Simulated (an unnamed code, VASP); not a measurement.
# Ni in VASP and in the unnamed code

```xyz
8
Lattice="4.3412 0.0000 0.0000 0.0000 4.3412 0.0000 0.0000 0.0000 4.3412" Properties=species:S:1:pos:R:3 pbc="T T T"
Ni    0.0000    4.3412    0.0000
Ni    2.1706    2.1706    2.1706
Ni    1.0853    0.0000    2.1706
Ni    3.2559    0.0000    2.1706
Ni    2.1706    1.0853    4.3412
Ni    2.1706    3.2559    4.3412
Ni    4.3412    2.1706    1.0853
Ni    4.3412    2.1706    3.2559
```

Alike in both runs: functional LDA; k mesh 6 × 6 × 6; occupations fermi-dirac, width 0.1 eV; no spin polarisation.

The unnamed code relaxed the structure, and its values are those at the end. VASP's run is a single point on that final structure, the one shown.

|  | VASP | unnamed code |
| --- | --- | --- |
| version | VASP 6.6.1 | unnamed code |
| potentials or method | VASP PAW LDA potentials, release 64 (Ni) | plane waves (420 eV) with PAW, scalar-relativistic |
| plane-wave cutoff (eV) | 520 | 420 |
| valence electrons in the cell | 80 | 144 |

```tsv
	VASP	unnamed code	unnamed code less VASP
pressure (GPa)	-0.1	0.0	+0.11
```

The unnamed code warns that its potentials were made for another functional, while VASP's fit it. LDA's correlation is that of Perdew and Zunger in VASP and of Perdew and Wang (1992) in the unnamed code. VASP's potentials hold 80 valence electrons a cell and the unnamed code's 144, so a difference there can come from the potentials and not from the codes.
